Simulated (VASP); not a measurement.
# V (Im-3m) in VASP: single point with PBE

Aim: the single point of V with PBE.

Program: VASP 6.6.1. These are calculated values, not measurements. Logs are shortened: lines on timing, memory, paths and dates and some standing lists are left out, and cuts for length are marked.

## 1. The cell of the first run

The structure is cubic, space group Im-3m (No. 229). Conventional cell: a = 3.024 Å, b = 3.024 Å, c = 3.024 Å, α = 90.00°, β = 90.00°, γ = 90.00°. V (site symmetry m-3m) has 14 V at 2.62 to 3.02 Å within 3.5 Å.

## 2. Single point, PBE, collinear spin, ferromagnetic start

File INCAR:

```
ALGO = Normal
EDIFF = 1E-6
ENCUT = 500
GGA = PE
GGA_COMPAT = F
ISIF = 2
ISMEAR = -5
ISPIN = 2
LASPH = T
LCHARG = F
LMAXMIX = 4
LORBIT = 11
LREAL = F
LWAVE = F
MAGMOM = 2
NBANDS = 16
NELM = 200
PREC = Accurate
SIGMA = 0.1
```

File KPOINTS:

```
k-points
0
Gamma
  12 12 12
```

File POSCAR:

```
V
1.0
   -1.5120500000      1.5120500000      1.5120500000
    1.5120500000     -1.5120500000      1.5120500000
    1.5120500000      1.5120500000     -1.5120500000
V
1
Direct
    0.0000000000      0.0000000000      0.0000000000
```

Potentials or basis: VASP PAW PBE potentials, release 64 (V_sv).

Command:

```sh
cat potpaw_PBE.64/V_sv/POTCAR > POTCAR
mpirun -np 1 vasp_std > vasp.out
```

OUTCAR:

```text
EDIFF = 1E-6
   ENCUT = 500
   GGA = PE
   ISIF = 2
   ISMEAR = -5
   ISPIN = 2
   LASPH = T
   LORBIT = 11
   LREAL = F
   NELM = 200
   PREC = Accurate

 ion  position               nearest neighbor table
   1  0.000  0.000  0.000-

  LATTYP: Found a body centered cubic cell.
 ALAT       =     3.0241000000

  Lattice vectors:

 A1 = (  -1.5120500000,   1.5120500000,   1.5120500000)
 A2 = (   1.5120500000,  -1.5120500000,   1.5120500000)
 A3 = (   1.5120500000,   1.5120500000,  -1.5120500000)

Analysis of symmetry for initial positions (statically):
=====================================================================
 Subroutine PRICEL returns:
 Original cell was already a primitive cell.

 Routine SETGRP: Setting up the symmetry group for a
 body centered cubic supercell.

 Subroutine GETGRP returns: Found 48 space group operations
 (whereof 48 operations were pure point group operations)
 out of a pool of 48 trial point group operations.

The static configuration has the point symmetry O_h .

Analysis of symmetry for dynamics (positions and initial velocities):
=====================================================================
 Subroutine PRICEL returns:
 Original cell was already a primitive cell.

 Routine SETGRP: Setting up the symmetry group for a
 body centered cubic supercell.

 Subroutine GETGRP returns: Found 48 space group operations
 (whereof 48 operations were pure point group operations)
 out of a pool of 48 trial point group operations.

The dynamic configuration has the point symmetry O_h .

Analysis of structural, dynamic, and magnetic symmetry:
=====================================================================
 Subroutine PRICEL returns:
 Original cell was already a primitive cell.

 Routine SETGRP: Setting up the symmetry group for a
 body centered cubic supercell.

 Subroutine GETGRP returns: Found 48 space group operations
 (whereof 48 operations were pure point group operations)
 out of a pool of 48 trial point group operations.

The overall configuration has the point symmetry O_h .

 Subroutine INISYM returns: Found 48 space group operations
 (whereof 48 operations are pure point group operations),
 and found     1 'primitive' translations

----------------------------------------------------------------------------------------

                                     Primitive cell

  volume of cell :      13.8280

  direct lattice vectors                    reciprocal lattice vectors
    -1.512050000  1.512050000  1.512050000     0.000000000  0.330676896  0.330676896
     1.512050000 -1.512050000  1.512050000     0.330676896  0.000000000  0.330676896
[... 105 lines left out ...]
     AMIX_MAG =   1.60;   BMIX_MAG =  1.00
  volume/ion in A,a.u.               =      13.83        93.32
  Fermi-wavevector in a.u.,A,eV,Ry     =   1.603749  3.030647 34.994343  2.572012
  Thomas-Fermi vector in A             =   2.700363
   LORBIT       =     11    0 simple, 1 ext, 2 COOP (PROOUT), +10 PAW based schemes
   GGA     = PE    functional components
   LHFCALC =     F    Hartree Fock is set to
   AEXX    =    0.0000 exact exchange contribution
   IVDW    =     0    specifies the selected vdW correction
   LEPSILON=     F    determine dielectric tensor
   LRPA    =     F    only Hartree local field effects (RPA)
 spin polarized calculation
 Fermi weights with tetrahedron method with Bloechl corrections
  energy-cutoff  :      500.00
  volume of cell :       13.83
 maximum number of plane-waves:       370
   NGX =  9   NGY =  9   NGZ =  9

 number of electron      12.9999995 magnetization       0.0003822

 Free energy of the ion-electron system (eV)
  ---------------------------------------------------
  ext. energy  EPLUGINS =         0.00000000
  ---------------------------------------------------
  free energy    TOTEN  =        -8.98791241 eV

  energy without entropy =       -8.98791241  energy(sigma->0) =       -8.98791241

 E-fermi :   9.3780     XC(G=0): -12.7634

 val. band max:        9.3808268994   @ k =  -0.1667   0.2500   0.0833
 cond. band min:       9.3759365656   @ k =   0.1667   0.0000   0.0000
 fundamental gap:     -0.0048903337
 Fermi energy:         9.3779944252

 spin component 1

 k-point     1 :       0.0000    0.0000    0.0000
  band No.  band energies     occupation
      1     -54.3719      1.00000
      2     -27.7135      1.00000
      3     -27.7135      1.00000
      4     -27.7135      1.00000
      5       2.8556      1.00000
      6       9.7866      0.00000
[... 435 lines left out ...]
      5       6.7353      1.00000
      6       8.2142      1.00000
[... 8 lines left out ...]
     15      38.2139      0.00000
     16      38.6281      0.00000

 [... further k-points ...]

 spin component 2

 k-point     1 :       0.0000    0.0000    0.0000
  band No.  band energies     occupation
      1     -54.3716      1.00000
      2     -27.7132      1.00000
      3     -27.7132      1.00000
      4     -27.7132      1.00000
      5       2.8558      1.00000
      6       9.7870      0.00000
[... 435 lines left out ...]
      5       6.7356      1.00000
      6       8.2146      1.00000
[... 8 lines left out ...]
     15      38.2142      0.00000
     16      38.6284      0.00000

 [... further k-points ...]

------------------------ aborting loop because EDIFF is reached ----------------------------------------

  FORCE on cell =-STRESS in cart. coord.  units (eV):
  Direction    XX          YY          ZZ          XY          YZ          ZX
  --------------------------------------------------------------------------------------
  -------------------------------------------------------------------------------------
  Total       -0.4052659     -0.4052659     -0.4052659     -0.0000000      0.0000000     -0.0000000
  in kB      -46.9561224    -46.9561224    -46.9561224     -0.0000000      0.0000000     -0.0000000
  external PRESSURE =     -46.9561224 kB  Pullay stress =       0.0000000 kB

 VOLUME and BASIS-vectors are now :
 -----------------------------------------------------------------------------
  energy-cutoff  :      500.00
  volume of cell :       13.83
      direct lattice vectors                 reciprocal lattice vectors
    -1.512050000  1.512050000  1.512050000     0.000000000  0.330676896  0.330676896
     1.512050000 -1.512050000  1.512050000     0.330676896  0.000000000  0.330676896
     1.512050000  1.512050000 -1.512050000     0.330676896  0.330676896  0.000000000

 POSITION                                       TOTAL-FORCE (eV/Angst)
 -----------------------------------------------------------------------------------
      0.00000      0.00000      0.00000         0.000000      0.000000      0.000000
 -----------------------------------------------------------------------------------
    total drift:                                0.000000     -0.000000      0.000000

  FREE ENERGIE OF THE ION-ELECTRON SYSTEM (eV)
  ---------------------------------------------------
  free  energy   TOTEN  =        -8.9879124117 eV

  energy  without entropy=       -8.9879124117  energy(sigma->0) =       -8.98791241

 total charge

# of ion       s       p       d       tot
------------------------------------------
    1        2.334   6.214   3.059  11.606

 magnetization (x)

# of ion       s       p       d       tot
------------------------------------------
    1        0.000   0.000   0.000   0.000
```

stdout:

```text
POSCAR found type information on POSCAR V
 POSCAR found :  1 types and       1 ions
 scaLAPACK will be used
 LDA part: xc-table for (Slater+PW92), standard interpolation
 POSCAR, INCAR and KPOINTS ok, starting setup
 FFT: planning ... GRIDC
 FFT: planning ... GRID_SOFT
 FFT: planning ... GRID
 WAVECAR not read
 entering main loop
 -----------------------------------------------------------------------------
|                                                                             |
|           W    W    AA    RRRRR   N    N  II  N    N   GGGG   !!!           |
|           W    W   A  A   R    R  NN   N  II  NN   N  G    G  !!!           |
|           W    W  A    A  R    R  N N  N  II  N N  N  G       !!!           |
|           W WW W  AAAAAA  RRRRR   N  N N  II  N  N N  G  GGG   !            |
|           WW  WW  A    A  R   R   N   NN  II  N   NN  G    G                |
|           W    W  A    A  R    R  N    N  II  N    N   GGGG   !!!           |
|                                                                             |
|     Tetrahedron method does not include variations of the Fermi             |
|     occupations, so forces and stress will be inaccurate. We suggest        |
|     using a different smearing scheme ISMEAR = 1 or 2 for metals in         |
|     relaxations.                                                            |
|                                                                             |
 -----------------------------------------------------------------------------
```

Wall time 35 s (1 thread of Intel Xeon (Emerald Rapids), shared host); peak memory 0.15 GiB.

Results:

- Free energy: -8.9879 eV
- Pressure: -4.7 GPa
- Net moment: 0.00 μB per cell
- Valence electrons inside the program's atomic spheres: V 11.61

Levels at points of the mesh, in eV from the Fermi level:
Spin up:
```csv
k point,band 3,band 4,band 5,band 6,band 7,band 8,band 9,band 10
"(0.00, 0.00, 0.00)",-37.09,-37.09,-6.52,0.41,0.41,0.41,2.35,2.35
"(0.50, 0.00, 0.00)",-37.35,-37.10,-3.08,-1.08,1.56,2.35,2.69,3.97
"(0.50, 0.50, 0.50)",-37.66,-37.66,-2.87,-2.87,3.60,3.60,3.60,9.97
```
Spin down:
```csv
k point,band 3,band 4,band 5,band 6,band 7,band 8,band 9,band 10
"(0.00, 0.00, 0.00)",-37.09,-37.09,-6.52,0.41,0.41,0.41,2.35,2.35
"(0.50, 0.00, 0.00)",-37.35,-37.10,-3.08,-1.07,1.56,2.35,2.69,3.98
"(0.50, 0.50, 0.50)",-37.66,-37.66,-2.87,-2.87,3.60,3.60,3.60,9.97
```

Caveat: the cell stands under tension; the moments typed at the start vanished in this run; tetrahedron occupations give inexact forces and stress in metals.
